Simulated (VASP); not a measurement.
# In (P6_3/mmc) in VASP: further runs

In is run at these levels: PBEsol; tasks: single point, relaxation of cell and atoms.

Program: VASP 6.6.1. These are calculated values, not measurements. Logs are shortened: lines on timing, memory, paths and dates and some standing lists are left out, and cuts for length are marked.

### Step 1. The cell of the first run

The structure is hexagonal, space group P6_3/mmc (No. 194). Conventional cell: a = 3.306 Å, b = 3.306 Å, c = 5.437 Å, α = 90.00°, β = 90.00°, γ = 120.00°. In (site symmetry -6m2) has 12 In at 3.31 to 3.32 Å within 4.3 Å.

This isn't the form of In at room conditions, which is tetragonal.

### Step 2. Single point, PBEsol

The input, INCAR:

```
SYSTEM = In
PREC = Accurate ; ENCUT = 520
EDIFF = 1E-6 ; ISMEAR = 0
SIGMA = 0.1 ; LREAL = .FALSE.
LASPH = .TRUE. ; NELM = 80
ALGO = Fast ; ISIF = 2
LWAVE = .FALSE. ; LCHARG = .FALSE.
GGA = PS ; NBANDS = 20
```

The input, KPOINTS:

```
Automatic mesh
0
G
  15 15 8
  0 0 0
```

The input, POSCAR:

```
In
1.0
    3.3056058931      0.0000000000      0.0000000000
   -1.6528029466      2.8627386784      0.0000000000
    0.0000000000      0.0000000000      5.4372412361
In
2
Direct
    0.3333333333      0.6666666667      0.2500000000
    0.6666666667      0.3333333333      0.7500000000
```

Potentials or basis: VASP PAW PBE potentials, release 64 (In_d).

Launch:

```bash
> cat potpaw_PBE.64/In_d/POTCAR > POTCAR
> mpirun -np 1 vasp_std > vasp.out
```

OUTCAR:

```text
SYSTEM = In
   PREC = Accurate
   ENCUT = 520
   EDIFF = 1E-6
   ISMEAR = 0
   LREAL = .FALSE.
   LASPH = .TRUE.
   NELM = 80
   ISIF = 2
   GGA = PS

 ion  position               nearest neighbor table
   1  0.333  0.667  0.250-   2 3.32   2 3.32   2 3.32   2 3.32   2 3.32   2 3.32
   2  0.667  0.333  0.750-   1 3.32   1 3.32   1 3.32   1 3.32   1 3.32   1 3.32

  LATTYP: Found a hexagonal cell.
 ALAT       =     3.3056058931
 C/A-ratio  =     1.6448546536

  Lattice vectors:

 A1 = (   3.3056058931,   0.0000000000,   0.0000000000)
 A2 = (  -1.6528029466,   2.8627386784,   0.0000000000)
 A3 = (   0.0000000000,   0.0000000000,   5.4372412361)

Analysis of symmetry for initial positions (statically):
=====================================================================
 Subroutine PRICEL returns:
 Original cell was already a primitive cell.

 Routine SETGRP: Setting up the symmetry group for a
 hexagonal supercell.

 Subroutine GETGRP returns: Found 24 space group operations
 (whereof 12 operations were pure point group operations)
 out of a pool of 24 trial point group operations.

The static configuration has the point symmetry D_3d.
 The point group associated with its full space group is D_6h.

Analysis of symmetry for dynamics (positions and initial velocities):
=====================================================================
 Subroutine PRICEL returns:
 Original cell was already a primitive cell.

 Routine SETGRP: Setting up the symmetry group for a
 hexagonal supercell.

 Subroutine GETGRP returns: Found 24 space group operations
 (whereof 12 operations were pure point group operations)
 out of a pool of 24 trial point group operations.

The dynamic configuration has the point symmetry D_3d.
 The point group associated with its full space group is D_6h.

 Subroutine INISYM returns: Found 24 space group operations
 (whereof 12 operations are pure point group operations),
 and found     1 'primitive' translations

----------------------------------------------------------------------------------------

                                     Primitive cell

  volume of cell :      51.4531

  direct lattice vectors                    reciprocal lattice vectors
     3.305605893  0.000000000  0.000000000     0.302516402  0.174657926  0.000000000
    -1.652802947  2.862738678  0.000000000     0.000000000  0.349315852  0.000000000
     0.000000000  0.000000000  5.437241236     0.000000000  0.000000000  0.183916798

  length of vectors
     3.305605893  3.305605893  5.437241236     0.349315852  0.349315852  0.183916798

  position of ions in fractional coordinates (direct lattice)
     0.333333333  0.666666667  0.250000000
     0.666666667  0.333333333  0.750000000

  ion indices of the primitive-cell ions
   primitive index   ion index
                 1           1
                 2           2

----------------------------------------------------------------------------------------

 KPOINTS: Automatic mesh

Automatic generation of k-mesh.
 Grid dimensions read from file:
 generate k-points for:   15   15    8

 Generating k-lattice:

  Cartesian coordinates                     Fractional coordinates (reciprocal lattice)
     0.020167760  0.011643862  0.000000000     0.066666667  0.000000000  0.000000000
     0.000000000  0.023287723  0.000000000     0.000000000  0.066666667  0.000000000
     0.000000000  0.000000000  0.022989600     0.000000000  0.000000000  0.125000000

  Length of vectors
     0.023287723  0.023287723  0.022989600

  Shift w.r.t. Gamma in fractional coordinates (k-lattice)
     0.000000000  0.000000000  0.000000000

 Subroutine IBZKPT returns following result:
 ===========================================

 Found    135 irreducible k-points:

 Following reciprocal coordinates:
            Coordinates               Weight
  0.000000  0.000000  0.000000      1.000000
  0.066667  0.000000  0.000000      6.000000
  0.133333  0.000000  0.000000      6.000000
  0.200000  0.000000  0.000000      6.000000
  0.266667  0.000000  0.000000      6.000000
  0.333333  0.000000  0.000000      6.000000
[... 16 lines left out ...]
  0.333333  0.200000  0.000000     12.000000
  0.400000  0.200000  0.000000      6.000000
 [... further k-points ...]
   k-points           NKPTS =    135   k-points in BZ     NKDIM =    135   number of bands    NBANDS=     20
   number of dos      NEDOS =    301   number of ions     NIONS =      2
   total plane-waves  NPLWV =  31360
   dimension x,y,z NGX =    28 NGY =   28 NGZ =   40
   dimension x,y,z NGXF=    56 NGYF=   56 NGZF=   80
   ions per type =               2
   NGX,Y,Z   is equivalent  to a cutoff of  14.08, 14.08, 12.23 a.u.
   NGXF,Y,Z  is equivalent  to a cutoff of  28.16, 28.16, 24.46 a.u.
 SYSTEM =  In
   PREC   = accura    normal or accurate (medium, high low for compatibility)
   ISTART =      0    job   : 0-new  1-cont  2-samecut
   ICHARG =      2    charge: 1-file 2-atom 10-const
   ISPIN  =      1    spin polarized calculation?
   LNONCOLLINEAR =      F non collinear calculations
   LSORBIT =      F    spin-orbit coupling
   LASPH  =      T    aspherical Exc in radial PAW
   ENCUT  =  520.0 eV  38.22 Ry    6.18 a.u.   6.15  6.15 10.11*2*pi/ulx,y,z
   NELM   =     80;   NELMIN=  2; NELMDL= -5     # of ELM steps
   EDIFF  = 0.1E-05   stopping-criterion for ELM
   LREAL  =      F    real-space projection
   EDIFFG = 0.1E-04   stopping-criterion for IOM
   NSW    =      0    number of steps for IOM
   IBRION =     -1    ionic relax: 0-MD 1-quasi-New 2-CG
   NFREE  =      0    steps in history (QN), initial steepest desc. (CG)
   ISIF   =      2    stress and relaxation
   ISYM   =      2    0-nonsym 1-usesym 2-fastsym
   POTIM  = 0.5000    time-step for ionic-motion
   TEBEG  =    0.0;   TEEND  =   0.0 temperature during run
   PSTRESS=    0.0 pullay stress
   NELECT =      26.0000    total number of electrons
   NUPDOWN=      -1.0000    fix difference up-down
   EMIN   =  10.00;   EMAX   =-10.00  energy-range for DOS
   EFERMI =   0.00;   METHOD = LEGACY
   ISMEAR =     0;   SIGMA  =   0.10  broadening in eV -4-tet -1-fermi 0-gaus
   EFERMI_NEDOS =   21; number of points for ismear=-14 and -15
   IALGO  =     68    algorithm
   IMIX   =      4    mixing-type and parameters
     AMIX     =   0.40;   BMIX     =  1.00
     AMIX_MAG =   1.60;   BMIX_MAG =  1.00
  volume/ion in A,a.u.               =      25.73       173.61
  Fermi-wavevector in a.u.,A,eV,Ry     =   1.303954  2.464115 23.133919  1.700295
  Thomas-Fermi vector in A             =   2.434922
   LORBIT       =      0    0 simple, 1 ext, 2 COOP (PROOUT), +10 PAW based schemes
   GGA     = PS    functional components
   LHFCALC =     F    Hartree Fock is set to
   AEXX    =    0.0000 exact exchange contribution
   IVDW    =     0    specifies the selected vdW correction
   LEPSILON=     F    determine dielectric tensor
   LRPA    =     F    only Hartree local field effects (RPA)
 non-spin polarized calculation
 RMM-DIIS sequential band-by-band and
 Gauss-broadening in eV      SIGMA  =   0.10
  energy-cutoff  :      520.00
  volume of cell :       51.45
 maximum number of plane-waves:      1404
 NGX is ok and might be reduce to    28

 number of electron      25.9999987 magnetization

 Free energy of the ion-electron system (eV)
  ---------------------------------------------------
  ext. energy  EPLUGINS =         0.00000000
  ---------------------------------------------------
  free energy    TOTEN  =        -5.95577833 eV

  energy without entropy =       -5.95121105  energy(sigma->0) =       -5.95349469

 E-fermi :   7.5441     XC(G=0): -10.4860

 val. band max:        7.5374394981   @ k =   0.2667   0.2000   0.0000
 cond. band min:       7.5704695467   @ k =   0.2000   0.0000   0.2500
 fundamental gap:      0.0330300487
 Fermi energy:         7.5440781417

 k-point     1 :       0.0000    0.0000    0.0000
  band No.  band energies     occupation
      1      -7.0892      2.00000
      2      -7.0191      2.00000
      3      -6.9836      2.00000
      4      -6.9836      2.00000
      5      -6.9535      2.00000
      6      -6.9535      2.00000
[... 12 lines left out ...]
     19      18.4894      0.00000
     20      19.0597      0.00000

 k-point     2 :       0.0667    0.0000    0.0000
  band No.  band energies     occupation
      1      -7.0822      2.00000
      2      -7.0226      2.00000
      3      -6.9757      2.00000
      4      -6.9700      2.00000
      5      -6.9531      2.00000
      6      -6.9406      2.00000
[... 12 lines left out ...]
     19      19.1064      0.00000
     20      19.4702      0.00000

 k-point     3 :       0.1333    0.0000    0.0000
  band No.  band energies     occupation
      1      -7.0794      2.00000
      2      -7.0200      2.00000
      3      -6.9663      2.00000
      4      -6.9357      2.00000
      5      -6.9313      2.00000
      6      -6.9151      2.00000
[... 12 lines left out ...]
     19      18.5807      0.00000
     20      19.4750      0.00000

 k-point     4 :       0.2000    0.0000    0.0000
  band No.  band energies     occupation
      1      -7.1051      2.00000
      2      -6.9977      2.00000
      3      -6.9669      2.00000
      4      -6.9513      2.00000
      5      -6.9264      2.00000
      6      -6.8864      2.00000
[... 12 lines left out ...]
     19      18.0776      0.00000
     20      19.2840      0.00000

 k-point     5 :       0.2667    0.0000    0.0000
  band No.  band energies     occupation
      1      -7.1417      2.00000
      2      -7.0050      2.00000
      3      -6.9972      2.00000
      4      -6.9486      2.00000
      5      -6.9346      2.00000
      6      -6.8260      2.00000
[... 12 lines left out ...]
     19      17.3758      0.00000
     20      18.8549      0.00000

 k-point     6 :       0.3333    0.0000    0.0000
  band No.  band energies     occupation
      1      -7.1771      2.00000
      2      -7.0444      2.00000
      3      -7.0236      2.00000
      4      -6.9688      2.00000
      5      -6.8958      2.00000
      6      -6.8376      2.00000
[... 12 lines left out ...]
     19      16.7582      0.00000
     20      18.3631      0.00000

 k-point     7 :       0.4000    0.0000    0.0000
  band No.  band energies     occupation
      1      -7.2045      2.00000
      2      -7.0826      2.00000
      3      -7.0400      2.00000
      4      -6.9839      2.00000
      5      -6.8658      2.00000
      6      -6.8596      2.00000
[... 12 lines left out ...]
     19      16.3162      0.00000
     20      18.0154      0.00000
[... 277 lines left out ...]
 k-point    20 :       0.4000    0.1333    0.0000
  band No.  band energies     occupation
      1      -7.1599      2.00000
      2      -7.1131      2.00000
      3      -7.0012      2.00000
      4      -6.9822      2.00000
      5      -6.8778      2.00000
      6      -6.8543      2.00000
[... 12 lines left out ...]
     19      15.7029      0.00000
     20      17.8099      0.00000

 k-point    21 :       0.2000    0.2000    0.0000
  band No.  band energies     occupation
      1      -7.0555      2.00000
      2      -7.0513      2.00000
      3      -7.0489      2.00000
      4      -6.9745      2.00000
      5      -6.8888      2.00000
      6      -6.8459      2.00000
[... 12 lines left out ...]
     19      15.5939      0.00000
     20      19.9824      0.00000

 k-point    22 :       0.2667    0.2000    0.0000
  band No.  band energies     occupation
      1      -7.0895      2.00000
      2      -7.0749      2.00000
      3      -7.0074      2.00000
      4      -6.9766      2.00000
      5      -6.8736      2.00000
      6      -6.8593      2.00000
[... 12 lines left out ...]
     19      14.8854      0.00000
     20      20.0195      0.00000

 k-point    23 :       0.3333    0.2000    0.0000
  band No.  band energies     occupation
      1      -7.1155      2.00000
      2      -7.0901      2.00000
      3      -6.9724      2.00000
      4      -6.9720      2.00000
      5      -6.8814      2.00000
      6      -6.8598      2.00000
[... 12 lines left out ...]
     19      14.5374      0.00000
     20      19.8540      0.00000

 k-point    24 :       0.4000    0.2000    0.0000
  band No.  band energies     occupation
      1      -7.1247      2.00000
      2      -7.0955      2.00000
      3      -6.9691      2.00000
      4      -6.9593      2.00000
      5      -6.8911      2.00000
      6      -6.8480      2.00000
[... 12 lines left out ...]
     19      14.4308      0.00000
     20      19.7933      0.00000

 [... further k-points ...]

------------------------ aborting loop because EDIFF is reached ----------------------------------------

  FORCE on cell =-STRESS in cart. coord.  units (eV):
  Direction    XX          YY          ZZ          XY          YZ          ZX
  --------------------------------------------------------------------------------------
  -------------------------------------------------------------------------------------
  Total        0.0210993      0.0210993      0.0037131     -0.0000000      0.0000000     -0.0000000
  in kB        0.6570034      0.6570034      0.1156200     -0.0000000      0.0000000     -0.0000000
  external PRESSURE =       0.4765423 kB  Pullay stress =       0.0000000 kB

 VOLUME and BASIS-vectors are now :
 -----------------------------------------------------------------------------
  energy-cutoff  :      520.00
  volume of cell :       51.45
      direct lattice vectors                 reciprocal lattice vectors
     3.305605893  0.000000000  0.000000000     0.302516402  0.174657926  0.000000000
    -1.652802947  2.862738678  0.000000000     0.000000000  0.349315852  0.000000000
     0.000000000  0.000000000  5.437241236     0.000000000  0.000000000  0.183916798

 POSITION                                       TOTAL-FORCE (eV/Angst)
 -----------------------------------------------------------------------------------
     -0.00000      1.90849      1.35931        -0.000000      0.000000      0.000000
      1.65280      0.95425      4.07793         0.000000     -0.000000      0.000000
 -----------------------------------------------------------------------------------
    total drift:                                0.000000     -0.000000      0.000000

  FREE ENERGIE OF THE ION-ELECTRON SYSTEM (eV)
  ---------------------------------------------------
  free  energy   TOTEN  =        -5.9557783267 eV

  energy  without entropy=       -5.9512110481  energy(sigma->0) =       -5.95349469
```

Wall time 81 s (1 thread of Intel Xeon 6975P-C (Granite Rapids), shared host); peak memory 0.25 GiB.

What came out:

| Item | Value |
| --- | --- |
| Free energy | -5.9558 eV |
| Pressure | 0.0 GPa |
| Band gap on the k mesh | zero (bands 13 and 14 overlap by 6.37 eV) |

Levels at points of the mesh, in eV from the Fermi level:
```
           k point  band 11  band 12  band 13  band 14  band 15  band 16
(0.00, 0.00, 0.00)    -9.68    -4.42    -3.49     8.53     8.53    10.40
(0.00, 0.00, 0.50)    -8.28    -8.28     3.04     3.04     9.57     9.57
```

Caveat: the PAW data sets were made with another functional, which shifts forces and pressure a little; spin-orbit coupling is left out, which moves the levels of the heavy elements.

### Step 3. Single point, PBEsol

The input, INCAR:

```
SYSTEM = In
PREC = Accurate
ENCUT = 520
EDIFF = 1E-7
ISMEAR = 0
SIGMA = 0.1
LREAL = .FALSE.
LASPH = .TRUE.
NELM = 100
ALGO = Fast
ISIF = 2
LWAVE = .FALSE.
LCHARG = .FALSE.
GGA = PS
NBANDS = 34
```

The input, KPOINTS:

```
Automatic mesh
0
G
  15 15 4
  0 0 0
```

The input, POSCAR:

```
In
1.0
    3.2880362510      0.0000000000      0.0000000000
   -1.6440181255      2.8475229219      0.0000000000
    0.0000000000      0.0000000000     10.9370000323
In
4
Direct
    0.0000000000      0.0000000000      0.0000000000
    0.3333333333      0.6666666667      0.2500000000
    0.0000000000      0.0000000000      0.5000000000
    0.6666666667      0.3333333333      0.7500000000
```

Potentials or basis: VASP PAW PBE potentials, release 64 (In_d).

Launch:

```bash
> cat potpaw_PBE.64/In_d/POTCAR > POTCAR
> mpirun -np 1 vasp_std > vasp.out
```

Wall time 2.9 min (1 thread of Intel Xeon 6975P-C (Granite Rapids), shared host); peak memory 0.34 GiB.

Results (log left out):

```
Free energy            : -11.9326 eV
Pressure               : 0.0 GPa
Band gap on the k mesh : zero (bands 26 and 27 overlap by 4.59 eV)
```

Levels at points of the mesh, in eV from the Fermi level:
```tsv
k point	band 24	band 25	band 26	band 27	band 28	band 29
(0.00, 0.00, 0.00)	-4.55	-3.55	2.88	2.88	8.75	8.75
(0.00, 0.00, 0.50)	-6.58	-0.85	-0.85	7.08	7.08	9.00
```

Caveat: the PAW data sets were made with another functional, which shifts forces and pressure a little; spin-orbit coupling is left out, which moves the levels of the heavy elements.

### Step 4. Relaxation of cell and atoms, PBEsol

This run uses another cell than the first one, of 26.54 Å³/atom.

The input, INCAR:

```
ALGO     = Fast           # electronic algorithm
EDIFF    = 1E-6           # SCF threshold, eV
EDIFFG   = -0.01          # ionic threshold
ENCUT    = 600            # plane-wave cutoff, eV
GGA      = PS             # functional
IBRION   = 2              # ionic algorithm
ISIF     = 3              # what is computed and relaxed
ISMEAR   = 0              # smearing method
LASPH    = True           # aspherical terms in the spheres
LCHARG   = False          # write CHGCAR
LREAL    = False          # projectors in reciprocal space
LWAVE    = False          # write WAVECAR
NELM     = 60             # most SCF steps
NSW      = 100            # ionic steps
PREC     = Accurate       # precision mode
SIGMA    = 0.1            # smearing width, eV
```

The input, KPOINTS:

```
k-points
0
Gamma
  15 15 8
```

The input, POSCAR:

```
In
1.0
    3.3354847820      0.0000000000      0.0000000000
   -1.6677423910      2.8886145552      0.0000000000
    0.0000000000      0.0000000000      5.5091429200
In
2
Direct
    0.3333333300      0.6666666700      0.2500000000
    0.6666666700      0.3333333300      0.7500000000
```

Launch:

```bash
> cat potpaw_PBE.64/In_d/POTCAR > POTCAR
> mpirun -np 1 vasp_std > vasp.out
```

Wall time 3.9 min (1 thread of Intel Xeon 6975P-C (Granite Rapids), shared host); peak memory 0.29 GiB.

Results (log left out):

- Free energy: -5.9566 eV
- Relaxed volume: 25.76 Å³/atom
- Relaxed cell: a = 3.311 Å, b = 3.311 Å, c = 5.426 Å, α = 90.00°, β = 90.00°, γ = 120.00°
- Space group after relaxing (to 0.1 Å): P6_3/mmc (No. 194)
- Energy gained by relaxing: 3.2 meV/atom
- Ionic steps: 6
- Pressure after relaxing: 0.0 GPa
- Band gap on the k mesh: zero (bands 13 and 14 overlap by 6.39 eV)

Step by step:
```csv
step,energy change (eV),largest force (eV/Å),pressure (GPa),volume (Å³)
1,0.0000,0.0000,-1.12,53.08
2,-0.0063,0.0000,0.02,51.67
3,-0.0063,0.0000,-0.15,51.68
4,-0.0064,0.0000,-0.09,51.66
5,-0.0064,0.0000,-0.09,51.61
6,-0.0065,0.0000,-0.01,51.52
```

Final structure:
```
CELL_PARAMETERS angstrom
3.31114 0.00000 0.00000
-1.65557 2.86753 0.00000
0.00000 0.00000 5.42572
ATOMIC_POSITIONS crystal
In 0.33333 0.66667 0.25000
In 0.66667 0.33333 0.75000
```

Levels at points of the mesh, in eV from the Fermi level:
```tsv
k point	band 9	band 10	band 11	band 12	band 13	band 14	band 15	band 16	band 17
(0.00, 0.00, 0.00)	-14.23	-14.23	-9.67	-4.38	-3.48	8.47	8.47	10.34	10.34
(0.00, 0.00, 0.50)	-14.30	-14.30	-8.27	-8.27	3.10	3.10	9.51	9.51	9.51
```

Caveat: the PAW data sets were made with another functional, which shifts forces and pressure a little; spin-orbit coupling is left out, which moves the levels of the heavy elements.

### Step 5. Overview

```csv
task,cell,k mesh,cutoff (eV),gap on the mesh (eV),pressure (GPa)
single point,"a = 3.306, b = 3.306, c = 5.437 Å, angles 90.0, 90.0, 120.0°, 2 atoms, atomic positions A",15 × 15 × 8,520,none,0.0
single point,"a = 3.288, b = 3.288, c = 10.937 Å, angles 90.0, 90.0, 120.0°, 4 atoms, atomic positions B",15 × 15 × 4,520,none,0.0
relaxation of cell and atoms,"relaxed from a = 3.335, b = 3.335, c = 5.509 Å, angles 90.0, 90.0, 120.0°, 2 atoms, atomic positions A",15 × 15 × 8,600,none,0.0
```

Alike in all rows: level PBEsol; potentials or basis VASP PAW PBE potentials, release 64 (In_d); no spin polarisation; smearing gaussian 0.1 eV.

Caveats: the PAW data sets were made with another functional, which shifts forces and pressure a little; spin-orbit coupling is left out, which moves the levels of the heavy elements.

Total energies depend on the potentials used, so only differences within one code and one set of settings carry meaning.

The gap in the log of VASP goes by the Fermi energy; the results here count the filled bands.